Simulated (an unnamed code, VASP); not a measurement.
## GaN: VASP beside the unnamed code

INCAR

```
SYSTEM = GaN
PREC = Accurate
ENCUT = 520
EDIFF = 1E-6
ISMEAR = 0
SIGMA = 0.04
LREAL = .False.
LASPH = .True.
NELM = 120
ALGO = Normal
ISIF = 2
LWAVE = .False.
LCHARG = .True.
LDIPOL = .True.
IDIPOL = 3
DIPOL = 0.5 0.5 0.653
GGA = PS
IVDW = 12
LELF = .True.
LVHAR = .True.
LVACPOTAV = .True.
NBANDS = 16
GGA_COMPAT = .False.
NELMDL = -8
```

Contents of KPOINTS:

```
Automatic mesh
0
Gamma
  12 12 1
  0 0 0
```

POSCAR

```
GaN
1.0
    3.1477922019      0.0000000000      0.0000000000
   -1.5738961010      2.7260680127      0.0000000000
    0.0000000000      0.0000000000     21.3200000000
Ga N
1 1
Direct
    0.3333333333      0.6666666667      0.6519861967
    0.6666666667      0.3333333333      0.6533628610
```

Input for the unnamed code:

```yaml
crystal:
  lattice:
    - [3.1477922019, 0.0, 0.0]
    - [-1.573896101, 2.7260680127, 0.0]
    - [0.0, 0.0, 21.32]
  atoms:
    - { symbol: Ga, position: [0.3333333333, 0.6666666667, 0.6519861967] }
    - { symbol: "N", position: [0.6666666667, 0.3333333333, 0.653362861] }
basis:
  ecutwfc: 420
kpoints:
  mp_grid: { grid: [12, 12, 1] }
hamiltonian:
  xc: pbesol
  dispersion: d3bj
  pseudopotentials: { kind: paw, paw: { folder: soft_1 } }
scf:
  occupations: { method: gaussian, width: 0.04 }
  n_extra_bands: 6
  max_iter: 160
output:
  forces: true
  eigenvalues: true
  write_density: true
  write_potential: true
  elf: true
  volumetric_format: npy
efield:
  axis: 3
  dipole_correction: true
```

Alike in both runs: task single point; functional PBEsol; dispersion D3(BJ); k mesh 12 × 12 × 1; occupations gaussian, width 0.04 eV; no spin polarisation.

```csv
,VASP,unnamed code
version,VASP 6.6.1,unnamed code
potentials or method,"VASP PAW PBE potentials, release 64 (Ga_d, N), cutoff 520 eV","scalar-relativistic, plane waves, PAW"
valence electrons in the cell,18,18
```

|  | VASP | unnamed code | unnamed code less VASP |
| --- | --- | --- | --- |
| gap on the k mesh at the Fermi level (eV) | 2.52 | 2.52 | -0.004 |
| least direct gap on the mesh (eV) | 2.68 | 2.67 | -0.012 |
| rms of the force components (eV/Å) | 0.061 | 0.058 | -0.0022 |

VASP's potentials were made for PBE, not for PBEsol, and the unnamed code warns of the same on its side. Atom by atom the forces differ by 0.002 eV/Å (rms over components). The unnamed code's warnings: xc potential rough in thin density.

Run times:

|  | VASP | unnamed code |
| --- | --- | --- |
| wall time | not given | 1.9 s |
| run on | 1 core | 2 threads |
| processor | Intel Xeon 8259CL | Intel Xeon 6975P-C (Granite Rapids) |
| launch command | `mpirun -np 1 vasp_std > vasp.out` | `dft run input.yaml --threads 2 --pin off --max-ram 5120MiB --backend cpu --events-out ev --progress --plain --runs-dir out` |

Each time is that of a single run on a host shared with other jobs, which can slow it. A time includes anything else that the run computed. The unnamed code was a development build.
